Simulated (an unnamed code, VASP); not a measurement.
GaAs in VASP and in the unnamed code

POSCAR

```
GaAs
1.0
   -0.0109545957      2.8221304990      2.8221304990
    2.8221304990     -0.0109545957      2.8221304990
    2.8221304990      2.8221304990     -0.0109545957
Ga As
1 1
Direct
   -0.0002598000     -0.0002598000     -0.0002598000
    0.2502598000      0.2502598000      0.2502598000
```

File INCAR.step1:

```
SYSTEM = GaAs
PREC = Accurate
ENCUT = 550
ISMEAR = 0
SIGMA = 0.01
LREAL = .FALSE.
LASPH = .TRUE.
NELM = 120
NBANDS = 16
GGA = PE
ALGO = Normal
EDIFF = 1E-5
LWAVE = .TRUE.
LCHARG = .FALSE.
GGA_COMPAT = .FALSE.
```

Contents of INCAR.step2:

```
SYSTEM = GaAs
PREC = Accurate
ENCUT = 550
EDIFF = 1E-6
ISMEAR = 0
SIGMA = 0.01
LREAL = .FALSE.
LASPH = .TRUE.
NELM = 120
ALGO = Normal
ISIF = 2
LWAVE = .FALSE.
LCHARG = .FALSE.
METAGGA = R2SCAN
LMIXTAU = .TRUE.
NBANDS = 16
ISTART = 1
GGA_COMPAT = .FALSE.
```

KPOINTS

```
Automatic mesh
0
G
  8 8 8
  0 0 0
```

Input for the unnamed code:

```yaml
crystal:
  lattice:
    - [-0.0109545957, 2.822130499, 2.822130499]
    - [2.822130499, -0.0109545957, 2.822130499]
    - [2.822130499, 2.822130499, -0.0109545957]
  atoms:
    - { symbol: Ga, position: [-0.0002598, -0.0002598, -0.0002598] }
    - { symbol: As, position: [0.2502598, 0.2502598, 0.2502598] }
kpoints:
  mp_grid: { grid: [8, 8, 8] }
  band_path:
    path:
      - [0.0, 0.0, 0.0]
      - [-0.5, -0.5, 0.0]
      - [-0.375, -0.375, 0.25]
      - [-0.375, 0.0, 0.375]
      - [0.0, 0.0, 0.5]
      - [-0.5, -0.25, 0.25]
    npoints: 1
hamiltonian:
  xc: r2scan
scf:
  occupations: { method: fixed }
  n_extra_bands: 4
output:
  forces: true
  stress: true
  eigenvalues: true
```

Change from the starting cell: shear_111 strain -0.6%.

Alike in both runs: task single point; functional r2SCAN; k mesh 8 × 8 × 8; no spin polarisation.

|  | VASP | unnamed code |
| --- | --- | --- |
| version | VASP 6.6.1 | unnamed code |
| potentials or method | VASP PAW PBE potentials, release 64 (Ga_d, As) | plane waves, PAW |
| plane-wave cutoff (eV) | 550 | 500 |
| occupations | gaussian, width 0.01 eV | fixed |
| valence electrons in the cell | 18 | 28 |

The unnamed code gave:

- gap on the k mesh at the Fermi level (eV): 0.98
- pressure (GPa): 0.4
- traceless stress, the component that is largest in VASP (GPa): 0.24

Problem. What did VASP give for the same quantities?

Solution. gap on the k mesh at the Fermi level (eV): 0.96; pressure (GPa): 0.6; traceless stress, the component that is largest in VASP (GPa): 0.23.

VASP's potentials were made for PBE, not for r2SCAN. VASP's potentials hold 18 valence electrons a cell and the unnamed code's 28, so a difference there can come from the potentials and not from the codes.
